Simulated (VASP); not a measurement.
**ZnSe: elastic constants with PBEsol**

ZnSe:

```xyz
2
Lattice="0.0000 2.8028 2.8028 2.8028 0.0000 2.8028 2.8028 2.8028 0.0000" Properties=species:S:1:pos:R:3 pbc="T T T"
Zn    0.0000    0.0000    0.0000
Se    4.2041    4.2041    4.2041
```

```json
{"Program": "VASP 6.6.1", "Task": "elastic constants", "Functional": "PBEsol", "Potentials or basis": "VASP PAW PBE potentials, release 64 (Zn, Se)", "Cutoff": "600 eV", "k mesh": "8 × 8 × 8", "Occupations": "gaussian, width 0.01 eV", "Spin": "no spin polarisation", "Dipole correction": "no", "Ions in elastic constants": "relaxed", "Further INCAR settings": "ALGO = Normal; EDIFF = 1e-08; IBRION = 6; POTIM = 0.015; NSW = 1; ISIF = 3"}
```

The elastic constants C11, C12, C44 are 94, 59, 40 GPa and the voigt bulk modulus is 71 GPa. The highest phonon frequency at Γ, LO-TO splitting left out is 215 cm⁻¹.

Phonon frequencies in cm⁻¹ (negative: imaginary):
| q point | frequencies |
| --- | --- |
| (0.000, 0.000, 0.000) | 0 0 0 215 215 215 |

Elastic tensor in Voigt notation (GPa, in the Cartesian axes of the cell as first typed):
```
94 59 59  0  0  0
59 94 59  0  0  0
59 59 94  0  0  0
 0  0  0 40  0  0
 0  0  0  0 40  0
 0  0  0  0  0 40
```

Clamped-ion elastic tensor (GPa):
```
94 59 59  0  0  0
59 94 59  0  0  0
59 59 94  0  0  0
 0  0  0 64  0  0
 0  0  0  0 64  0
 0  0  0  0  0 64
```

It took 19 min on 1 thread of AMD EPYC 7R13, on a shared host, peak memory 0.34 GiB.

Note on the elastic constants: the cell is under a pressure of 1.3 GPa, the mean of the first three numbers on the first "in kB" line of OUTCAR. VASP's IBRION = 6 tables leave the pressure out of the nine constants of the upper-left block (C11, C12, …, C33). This is a convention, and it matters only for a stressed cell: the moduli and the test of stability need the slopes of stress against strain, which include it. So 1.3 GPa was added to those nine, and the others, such as C44, are unchanged. That makes C11 94 GPa in place of 93, and the Voigt bulk modulus 71 GPa in place of 69.

Caveat: the cell is under stress, which shifts elastic constants; the PAW data sets were made with another functional, which shifts forces and pressure a little.
